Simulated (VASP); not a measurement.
The system is Al4NF.

```
CELL_PARAMETERS angstrom
3.51677 0.00000 0.00000
0.00000 3.51677 0.00000
0.00000 0.00000 6.18095
ATOMIC_POSITIONS crystal
Al 0.50000 0.00000 0.00000
Al 0.00000 0.50000 0.00000
Al 0.00000 0.00000 0.27370
Al 0.00000 0.00000 0.72630
N 0.50000 0.50000 0.50000
F 0.00000 0.00000 0.00000
```

The cell was generated, and may not be a known phase.

* Program: VASP 6.6.1
* Task: relaxation of cell and atoms
* Functional: PBE
* Potentials or basis: VASP PAW PBE potentials, release 64 (Al, N, F)
* Cutoff: 600 eV
* k mesh: 6 × 6 × 4
* Occupations: gaussian, width 0.1 eV
* Spin: collinear spin, ferromagnetic start
* Starting moments: [0.0, 0.0, 0.0, 0.0, 1.0, 1.0] μB

At the start: pressure 59.9 GPa; volume 12.74 Å³/atom.

Question: Where does the relaxation end?

Answer: Over 12 steps the energy falls by 1439.9 meV/atom and the volume is 19.68 Å³/atom (+54.5 %); space group P4/mmm (No. 123, to 0.1 Å) before and after; moment 0.00 μB per cell.

The path:
| step | energy change (eV) | largest force (eV/Å) | pressure (GPa) | volume (Å³) |
| --- | --- | --- | --- | --- |
| 1 | 0.0000 | 11.5325 | 59.94 | 76.44 |
| 2 | -7.5590 | 3.9173 | -2.83 | 142.00 |
| 3 | -8.3933 | 0.2923 | 1.82 | 114.67 |
| 4 | -8.4060 | 0.7897 | 0.84 | 118.36 |
| 5 | -8.4074 | 0.6596 | 1.08 | 117.40 |
| 6 | -8.5620 | 0.4339 | -0.21 | 119.62 |
| 7 | -8.5699 | 0.6707 | -0.59 | 120.33 |
| 8 | -8.6140 | 0.4804 | -0.46 | 119.59 |
| 9 | -8.6342 | 0.2556 | -0.30 | 118.75 |
| 10 | -8.6347 | 0.2185 | -0.25 | 118.61 |
| 11 | -8.6390 | 0.0510 | 0.16 | 117.95 |
| 12 | -8.6393 | 0.0063 | 0.08 | 118.09 |

Final structure:
```
Al N F
1.0
     3.85778    0.00000    0.00000
     0.00000    3.85778    0.00000
     0.00000    0.00000    7.93452
Al N F
4 1 1
Direct
  0.50000 0.00000 0.00000
  0.00000 0.50000 0.00000
  0.00000 0.00000 0.34451
  0.00000 0.00000 0.65549
  0.50000 0.50000 0.50000
  0.00000 0.00000 0.00000
```

Caveat: the volume moved by over 15 % at a fixed basis, so the end points are rough.

The PBE cell relaxation behind this (6 atoms in its input) needed 8 min of wall time on one MPI rank of AMD EPYC 9R45 (Zen 5). Launch command: `mpirun -np 1 vasp_std > vasp.out`. The host was shared with other jobs, which can slow a run.
